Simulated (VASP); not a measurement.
# SiO2 (P1) in VASP: a series of runs, part 2 of 2

VASP 6.6.1. Earlier steps stand in the parts before.

## 3. Single point, r2SCAN

POSCAR

```
SiO2
1.0
    0.0000000000      4.9218037344      0.0000000000
   -4.2624514720      2.4609018672      0.0000021892
   -0.7105562210      1.2306970238     10.8336798294
Si O
6 12
Direct
   -0.0971388009      0.4336596314      0.5833334263
   -0.0137888009      0.5170096314      0.0833334263
    0.3441884056     -0.1250250000      0.7500000000
    0.4275384056     -0.0416750000      0.2500000000
    0.3781958771      0.3162903686      0.9166665737
    0.4615458771      0.3996403686      0.4166665737
    0.4439167614      0.0014561116      0.8576271314
    0.5272667614      0.0848061116      0.3576271314
    0.2784455713      0.5963387219      0.8090419086
    0.3617955713      0.6796887219      0.3090419086
    0.0293361517      0.1536112781      0.6909580914
    0.1126861517      0.2369612781      0.1909580914
    0.1815347590      0.4993368781      0.5243000120
    0.2648847590      0.5826868781      0.0243000120
    0.6242222015      0.7484938884      0.6423728686
    0.7075722015      0.8318438884      0.1423728686
    0.6930240731      0.2506131219      0.9756999880
    0.7763740731      0.3339631219      0.4756999880
```

INCAR.step1

```
SYSTEM = SiO2
ALGO = Normal
EDIFF = 1E-5
ENCUT = 660
GGA = PE
GGA_COMPAT = .FALSE.
ISMEAR = 0
LASPH = .TRUE.
LCHARG = .FALSE.
LREAL = .FALSE.
LWAVE = .TRUE.
NBANDS = 63
NELM = 120
PREC = Accurate
SIGMA = 0.05
```

INCAR.step2

```
SYSTEM = SiO2
ALGO = Normal
EDIFF = 1E-6
ENCUT = 660
GGA_COMPAT = .FALSE.
ISIF = 2
ISMEAR = 0
ISTART = 1
LASPH = .TRUE.
LCHARG = .FALSE.
LMIXTAU = .TRUE.
LREAL = .FALSE.
LWAVE = .FALSE.
METAGGA = R2SCAN
NBANDS = 63
NELM = 120
PREC = Accurate
SIGMA = 0.05
```

KPOINTS

```
k-points
0
G
  5 5 2
  0 0 0
```

Potentials or basis: VASP PAW PBE potentials, release 64 (Si, O).

The run is started by

```
cat potpaw_PBE.64/Si/POTCAR potpaw_PBE.64/O/POTCAR > POTCAR
cp INCAR.step1 INCAR
mpirun -np 1 vasp_std > vasp.out
cp INCAR.step2 INCAR
mpirun -np 1 vasp_std > vasp.out
```

OUTCAR:

```text
SYSTEM = SiO2
   EDIFF = 1E-6
   ENCUT = 660
   ISIF = 2
   ISMEAR = 0
   ISTART = 1
   LASPH = .TRUE.
   LREAL = .FALSE.
   METAGGA = R2SCAN
   NELM = 120
   PREC = Accurate

 ion  position               nearest neighbor table
   1  0.903  0.434  0.583-  13 1.61  15 1.61  18 1.62  11 1.62   3 3.06   6 3.06   6 3.06   3 3.06

   2  0.986  0.517  0.083-  14 1.61  16 1.61  12 1.62   5 2.39   4 3.06   4 3.06
   3  0.344  0.875  0.750-  11 1.61   9 1.61   7 1.62  15 1.62   1 3.06   5 3.06   5 3.06   1 3.06

   4  0.428  0.958  0.250-  12 1.61  10 1.61   8 1.62  16 1.62   2 3.06   6 3.06   6 3.06   2 3.06

[... 1765 lines left out ...]
  in kB       22.4916066     13.4319673     52.6772436     60.5193145    -43.8590448     -0.2236481
  external PRESSURE =      29.5336058 kB  Pullay stress =       0.0000000 kB

 VOLUME and BASIS-vectors are now :
 -----------------------------------------------------------------------------
  energy-cutoff  :      660.00
  volume of cell :      227.28
      direct lattice vectors                 reciprocal lattice vectors
     0.000000000  4.921803734  0.000000000     0.117303380  0.203177545 -0.015387140
    -4.262451472  2.460901867  0.000002189    -0.234606784  0.000000000 -0.015387321
    -0.710556221  1.230697024 10.833679829     0.000000047  0.000000000  0.092304743

 POSITION                                       TOTAL-FORCE (eV/Angst)
 -----------------------------------------------------------------------------------
     -2.26294      6.22881      6.31965         0.032209      0.034754      0.425956
     -2.26294      6.22881      0.90281        -1.859782     -1.433010      2.764060
     -4.26246      4.77028      8.12526         0.563262     -0.947232      0.185092
     -4.26245      4.77028      2.70842         0.433670      0.116339      0.418182
     -1.99952      3.76790      9.93087        -0.905804      4.530532     -2.235784
     -1.99951      3.76790      4.51403        -0.091473      0.033568      0.362669
[... 10 lines left out ...]
     -1.76152      5.22845     10.57042         2.864076      3.889347     -0.565972
     -1.76151      5.22845      5.15358         0.003623     -0.078317     -0.187206
 -----------------------------------------------------------------------------------
    total drift:                               -0.000101     -0.003217      0.000298

  FREE ENERGIE OF THE ION-ELECTRON SYSTEM (eV)
  ---------------------------------------------------
  free  energy   TOTEN  =      -169.7859604900 eV

  energy  without entropy=     -169.7827846015  energy(sigma->0) =     -169.78437255
```

OUTCAR.step1:

```text
SYSTEM = SiO2
   EDIFF = 1E-5
   ENCUT = 660
   GGA = PE
   ISMEAR = 0
   LASPH = .TRUE.
   LREAL = .FALSE.
   NELM = 120
[... 1794 lines left out ...]
     -1.99951      3.76790      4.51403        -0.110277      0.022907      0.335783
[... 10 lines left out ...]
     -1.76152      5.22845     10.57042         2.703193      3.982774     -0.291231
     -1.76151      5.22845      5.15358         0.215710      0.031821     -0.295721
 -----------------------------------------------------------------------------------
    total drift:                                0.000698      0.004824      0.001498

  FREE ENERGIE OF THE ION-ELECTRON SYSTEM (eV)
  ---------------------------------------------------
  free  energy   TOTEN  =      -133.7497232236 eV

  energy  without entropy=     -133.7451495121  energy(sigma->0) =     -133.74743637
```

Run time: 74 min. Hardware: 1 thread of Intel Xeon 8259CL, shared host; peak memory 0.67 GiB.

Results:

```yaml
Free_energy: -169.7860 eV
Pressure: 3.0 GPa
Largest_force: 5.133 eV/Å
Band_gap_on_the_k_mesh: 0.03 eV (least direct gap 0.27 eV)
```

Forces in eV/Å, atoms in the order of the input:
```
Si   0.032  0.035  0.426
Si  -1.860 -1.433  2.764
Si   0.563 -0.947  0.185
Si   0.434  0.116  0.418
Si  -0.906  4.531 -2.236
Si  -0.091  0.034  0.363
O   -0.452 -0.300  0.719
O    0.061 -0.129 -0.248
O   -0.057 -0.594 -2.001
O   -0.096 -0.018 -0.114
O   -0.115  0.073 -0.212
O   -0.067 -0.557 -0.416
O    0.032  0.073 -0.217
O   -1.175 -4.077  1.100
O   -0.076  0.099 -0.057
O    0.904 -0.718  0.278
O    2.864  3.889 -0.566
O    0.004 -0.078 -0.187
```

Stress tensor (GPa, compression positive):
```
 2.25  6.05 -0.02
 6.05  1.34 -4.39
-0.02 -4.39  5.27
```

Caveat: the PAW data sets were made with another functional, which shifts forces and pressure a little; an odd mesh through Γ misses points on the zone boundary, where band edges can lie.

## 4. Single point, r2SCAN

POSCAR

```
SiO2
1.0
    0.0000000000      4.9218037344      0.0000000000
   -4.2624514720      2.4609018672      0.0000021892
   -0.3550677682      0.6149793766     10.8336796469
Si O
6 12
Direct
   -0.0484887931      0.4823096392      0.5833334263
   -0.0068387931      0.5239596392      0.0833334263
    0.4067384056     -0.0624750000      0.7500000000
    0.4483884056     -0.0208250000      0.2500000000
    0.4546458693      0.3927403608      0.9166665737
    0.4962958693      0.4343903608      0.4166665737
    0.5154428642      0.0729822144      0.8576271314
    0.5570928642      0.1146322144      0.3576271314
    0.3459196665      0.6638128171      0.8090419086
    0.3875696665      0.7054628171      0.3090419086
    0.0869620565      0.2112371829      0.6909580914
    0.1286120565      0.2528871829      0.1909580914
    0.2252613800      0.5430634991      0.5243000120
    0.2669113800      0.5847134991      0.0243000120
    0.6777960987      0.8020677856      0.6423728686
    0.7194460987      0.8437177856      0.1423728686
    0.7743974521      0.3319865009      0.9756999880
    0.8160474521      0.3736365009      0.4756999880
```

INCAR.step1

```
SYSTEM = SiO2
  PREC = Accurate
  ENCUT = 660
  ISMEAR = 0
  SIGMA = 0.05
  LREAL = .FALSE.
  LASPH = .TRUE.
  NELM = 120
  NBANDS = 63
  GGA = PE
  ALGO = Normal
  EDIFF = 1E-5
  LWAVE = .TRUE.
  LCHARG = .FALSE.
  GGA_COMPAT = .FALSE.
```

INCAR.step2

```
SYSTEM = SiO2
  PREC = Accurate
  ENCUT = 660
  EDIFF = 1E-6
  ISMEAR = 0
  SIGMA = 0.05
  LREAL = .FALSE.
  LASPH = .TRUE.
  NELM = 120
  ALGO = Normal
  ISIF = 2
  LWAVE = .FALSE.
  LCHARG = .FALSE.
  METAGGA = R2SCAN
  LMIXTAU = .TRUE.
  NBANDS = 63
  ISTART = 1
  GGA_COMPAT = .FALSE.
```

KPOINTS

```
Automatic mesh
0
G
  5 5 2
  0 0 0
```

The run is started by

```
cat potpaw_PBE.64/Si/POTCAR potpaw_PBE.64/O/POTCAR > POTCAR
cp INCAR.step1 INCAR
mpirun -np 1 vasp_std > vasp.out
cp INCAR.step2 INCAR
mpirun -np 1 vasp_std > vasp.out
```

Run time: 25 min. Hardware: 1 thread of Intel Xeon 6975P-C (Granite Rapids), shared host; peak memory 0.62 GiB.

Results (log left out):

- Free energy: -174.7810 eV
- Pressure: 1.0 GPa
- Largest force: 8.462 eV/Å
- Band gap on the k mesh: 3.93 eV (least direct gap 3.99 eV)

Forces in eV/Å, atoms in the order of the input:
```
Si   0.011  0.015  0.400
Si   0.476 -3.877  0.163
Si   0.550 -0.823  0.122
Si   0.207 -0.010  0.358
Si   2.211  6.065 -5.163
Si  -0.042  0.034  0.357
O   -0.581 -0.292  0.875
O    0.084 -0.098 -0.229
O   -0.218 -0.143 -1.462
O   -0.099  0.025 -0.159
O   -0.109  0.085 -0.207
O   -0.193 -0.123 -0.486
O    0.027  0.078 -0.208
O   -2.696 -6.157  5.141
O   -0.052  0.108 -0.081
O    0.507 -0.074 -0.422
O   -0.085  5.264  1.183
O    0.001 -0.077 -0.180
```

Stress tensor (GPa, compression positive):
```
 0.27  6.12 -0.76
 6.12 -1.44 -7.22
-0.76 -7.22  4.11
```

Levels at points of the mesh, in eV from the valence-band top:
| k point | band 44 | band 45 | band 46 | band 47 | band 48 | band 49 | band 50 | band 51 | band 52 | band 53 |
| --- | --- | --- | --- | --- | --- | --- | --- | --- | --- | --- |
| (0.00, 0.00, 0.00) | -1.67 | -1.54 | -1.28 | -0.49 | -0.05 | 3.93 | 6.09 | 6.93 | 7.66 | 8.18 |
| (0.00, 0.00, 0.50) | -1.62 | -1.53 | -1.25 | -0.49 | -0.05 | 4.04 | 5.77 | 7.25 | 7.51 | 8.15 |

Caveat: the PAW data sets were made with another functional, which shifts forces and pressure a little; an odd mesh through Γ misses points on the zone boundary, where band edges can lie.

## 5. Summary

```csv
cell,gap on the mesh (eV),pressure (GPa),largest force (eV/Å)
"a = 4.922, b = 4.922, c = 11.642 Å, angles 71.5, 71.5, 60.0°, 18 atoms",none,3.7,6.31
"a = 4.922, b = 4.922, c = 10.926 Å, angles 83.5, 83.5, 60.0°, 18 atoms",0.03,3.0,5.13
"a = 4.922, b = 4.922, c = 10.857 Å, angles 86.8, 86.8, 60.0°, 18 atoms",3.93,1.0,8.46
```

Alike in all rows: task single point; level r2SCAN; potentials or basis VASP PAW PBE potentials, release 64 (Si, O); no spin polarisation; k mesh 5 × 5 × 2; cutoff (eV) 660; smearing gaussian 0.05 eV.

Caveats: the PAW data sets were made with another functional, which shifts forces and pressure a little; an odd mesh through Γ misses points on the zone boundary, where band edges can lie (at least some runs); the cell stands under pressure (at least some runs).

Total energies depend on the potentials used, so only differences within one code and one set of settings carry meaning.
